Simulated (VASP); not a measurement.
CsI, 2 atoms in the cell. The structure is cubic, space group Pm-3m (No. 221). Conventional cell: a = 4.567 Å, b = 4.567 Å, c = 4.567 Å, α = 90.00°, β = 90.00°, γ = 90.00°. Cs (site symmetry m-3m) has 8 I at 3.95 Å and 6 Cs at 4.57 Å within 5.2 Å. I (site symmetry m-3m) has 8 Cs at 3.95 Å and 6 I at 4.57 Å within 5.2 Å. 

```yaml
Program: VASP 6.6.1
Task: single point
Functional: PBE exchange alone
Potentials_or_basis: VASP PAW PBE potentials, release 64 (Cs_sv, I)
Cutoff: 500 eV
k_mesh: 6 × 6 × 6
Occupations: fermi-dirac, width 0.05 eV
Spin: no spin polarisation
Dipole_correction: no
Further_INCAR_settings: ALGO = Normal; EDIFF = 1e-06; NBANDS = 15
```

Potentials or basis: VASP PAW PBE potentials, release 64 (Cs_sv, I).

Launch:

```sh
$ cat potpaw_PBE.64/Cs_sv/POTCAR potpaw_PBE.64/I/POTCAR > POTCAR
$ mpirun -np 1 vasp_std > vasp.out
```

Hardware: 1 thread of Intel(R) Xeon(R) 6975P-C (Granite Rapids), on a shared host.

Q: Estimate the wall time of this run.

A: Run time: 12 s on 1 thread of Intel(R) Xeon(R) 6975P-C (Granite Rapids), on a shared host, peak memory 0.21 GiB. Counts: scf iterations 13, k points 20.
